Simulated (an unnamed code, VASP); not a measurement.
**La3Si2O in VASP and in the unnamed code**

INCAR

```
ALGO = Normal
EDIFF = 1E-6
ENCUT = 520
GGA = PE
ISIF = 2
ISMEAR = 0
LASPH = T
LCHARG = F
LREAL = F
LWAVE = F
NBANDS = 32
NELM = 80
PREC = Accurate
SIGMA = 0.1
```

Contents of KPOINTS:

```
k-points
0
Gamma
  4 4 4
```

File POSCAR:

```
La3Si2O
1.0
    3.4356848000     -4.8780086700      0.0000000000
    3.4356848000      4.8780086700      0.0000000000
    0.0000000000      0.0000000000      4.8044212700
La Si O
3 2 1
Direct
    0.0000000000      0.5000000000      0.0000000000
    0.5000000000      0.0000000000      0.0000000000
    0.5000000000      0.5000000000      0.0000000000
    0.7712802300      0.7712802300      0.5000000000
    0.2287197700      0.2287197700      0.5000000000
    0.5000000000      0.5000000000      0.5000000000
```

Input for the unnamed code:

```yaml
crystal:
  lattice:
    - [3.4356848, -4.87800867, 0.0]
    - [3.4356848, 4.87800867, 0.0]
    - [0.0, 0.0, 4.80442127]
  atoms:
    - { symbol: La, position: [0.0, 0.5, 0.0] }
    - { symbol: La, position: [0.5, 0.0, 0.0] }
    - { symbol: La, position: [0.5, 0.5, 0.0] }
    - { symbol: Si, position: [0.77128023, 0.77128023, 0.5] }
    - { symbol: Si, position: [0.22871977, 0.22871977, 0.5] }
    - { symbol: O, position: [0.5, 0.5, 0.5] }
basis:
  ecutwfc: 420
kpoints:
  mp_grid: { grid: [4, 4, 4] }
hamiltonian:
  xc: pbe
scf:
  occupations: { method: gaussian, width: 0.1 }
  lower_state_search: "off"
output:
  forces: true
  stress: true
  eigenvalues: true
```

Alike in both runs: task single point; functional PBE; k mesh 4 × 4 × 4; occupations gaussian, width 0.1 eV; no spin polarisation.

|  | VASP | unnamed code |
| --- | --- | --- |
| version | VASP 6.6.1 | unnamed code |
| potentials or method | VASP PAW PBE potentials, release 64 (La, Si, O) | scalar-relativistic, plane waves, PAW |
| plane-wave cutoff (eV) | 520 | 420 |
| valence electrons in the cell | 47 | 47 |

|  | VASP | unnamed code | unnamed code less VASP |
| --- | --- | --- | --- |
| gap on the k mesh at the Fermi level (eV) | none | none | - |
| pressure (GPa) | 2.7 | 2.8 | +0.04 |
| traceless stress, the component that is largest in VASP (GPa) | -3.62 | -3.54 | +0.082 |
| rms of the force components (eV/Å) | 0.063 | 0.066 | +0.0032 |

Atom by atom the forces differ by 0.003 eV/Å (rms over components). A gap of «none» marks a metal or a gap that the smearing closes.

Spin-orbit coupling is off throughout.

How long it took:

- unnamed code: 9.1 s of wall time on 1 thread of an Arm Neoverse V1, started by `dft run input.yaml --threads 1 --pin off --max-ram 2560MiB --backend cpu --events-out ev --progress --plain --runs-dir out`.

Each run was timed once on a host shared with other jobs, which can slow it. A run may also have computed things that aren't shown. The unnamed code was a development build.
